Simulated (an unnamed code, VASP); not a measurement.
## One calculation of NbAg3, two programs

```
Ag Nb
1.0
     0.00000    4.11779    0.00000
     4.11779    0.00000    0.00000
     2.05890    2.05890   -4.18108
Ag Nb
3 1
Direct
  0.75000 0.25000 0.50000
  0.25000 0.75000 0.50000
  0.50000 0.50000 0.00000
  0.00000 0.00000 0.00000
```

Alike in both runs: task relaxation of cell and atoms; functional r2SCAN; k mesh 5 × 5 × 5; no spin polarisation; Hubbard terms Nb d U = 6.0 eV.

|  | VASP | unnamed code |
| --- | --- | --- |
| version | VASP 6.6.1 | unnamed code |
| potentials or method | VASP PAW PBE potentials, release 64 (Ag, Nb_sv) | PAW plane waves |
| plane-wave cutoff (eV) | 600 | 500 |
| occupations | fermi-dirac, width 0.1 eV | fermi-dirac |
| valence electrons in the cell | 46 | 70 |

|  | VASP | unnamed code | unnamed code less VASP |
| --- | --- | --- | --- |
| gap on the k mesh at the Fermi level, each at its own relaxed structure (eV) | none | none | - |
| relaxed volume (Å³/atom) | 17.71 | 18.56 | +0.858 |
| relaxed length of the cell vector where the two differ most in proportion (Å) | 4.978 | 5.109 | +0.1309 |

VASP's potentials were made for PBE, not for r2SCAN. The programs project onto different local orbitals, so the same U acts differently, and such runs can settle in different states. A gap of «none» marks a metal or a gap that the smearing closes. VASP's potentials hold 46 valence electrons a cell and the unnamed code's 70, so a difference there can come from the potentials and not from the codes. The unnamed code's warnings: filled band counts differ across k points.

How long it took:

|  | VASP | unnamed code |
| --- | --- | --- |
| wall time | not given | 26 s |
| run on | 1 core | 1 thread |
| processor | AMD EPYC 9R45 (Zen 5) | AMD EPYC 9R45 (Zen 5) |
| launch command | `mpirun -np 1 vasp_std > vasp.out` | `dft run input.yaml --threads 1 --pin off --max-ram 2560MiB --backend cpu --events-out ev --progress --plain --runs-dir out` |

Each time is that of a single run on a host shared with other jobs, which can slow it. The unnamed code's time covers its whole relaxation, of 6 steps. The unnamed code was a development build.
